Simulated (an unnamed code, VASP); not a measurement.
**Sb: VASP beside the unnamed code**

```
Sb
1.0
     5.12943    0.00000    0.00000
     0.00000    4.24008    0.00000
     0.00000    0.00000   29.02170
Sb
4
Cartesian
  0.3048 0.0000 10.8894
  2.2599 2.1200 10.8894
  2.8695 2.1200 8.1106
  4.8246 0.0000 8.1106
```

Alike in both runs: task single point; functional HSE06; k mesh 4 × 4 × 1; no spin polarisation.

```csv
,VASP,unnamed code
version,VASP 6.6.1,unnamed code
potentials or method,"VASP PAW PBE potentials, release 64 (Sb)","plane waves, PAW"
plane-wave cutoff (eV),520,420
occupations,"gaussian, width 0.01 eV",fixed
valence electrons in the cell,20,60
```

|  | VASP | unnamed code | unnamed code less VASP |
| --- | --- | --- | --- |
| gap on the k mesh at the Fermi level (eV) | 1.20 | 1.18 | -0.019 |
| rms of the force components (eV/Å) | 0.132 | 0.078 | -0.0543 |

Atom by atom the forces differ by 0.065 eV/Å (rms over components). VASP's potentials hold 20 valence electrons a cell and the unnamed code's 60, so a difference there can come from the potentials and not from the codes. The unnamed code's warnings: stress exchange threshold loose, stress scf threshold loose.

Spin-orbit coupling is off throughout.

Time and hardware:

|  | VASP | unnamed code |
| --- | --- | --- |
| wall time | not given | 60 s |
| run on | 1 core | 2 threads |
| processor | Intel Xeon 8481C | AMD EPYC 7R13 (Zen 3) |
| GPUs | none | 1 NVIDIA H100 GPU |
| launch command | `mpirun -np 1 vasp_std > vasp.out` | not recorded |

Each run was timed once on a shared host, so it is rough. A run may also have computed things that aren't shown. The unnamed code was a development build.
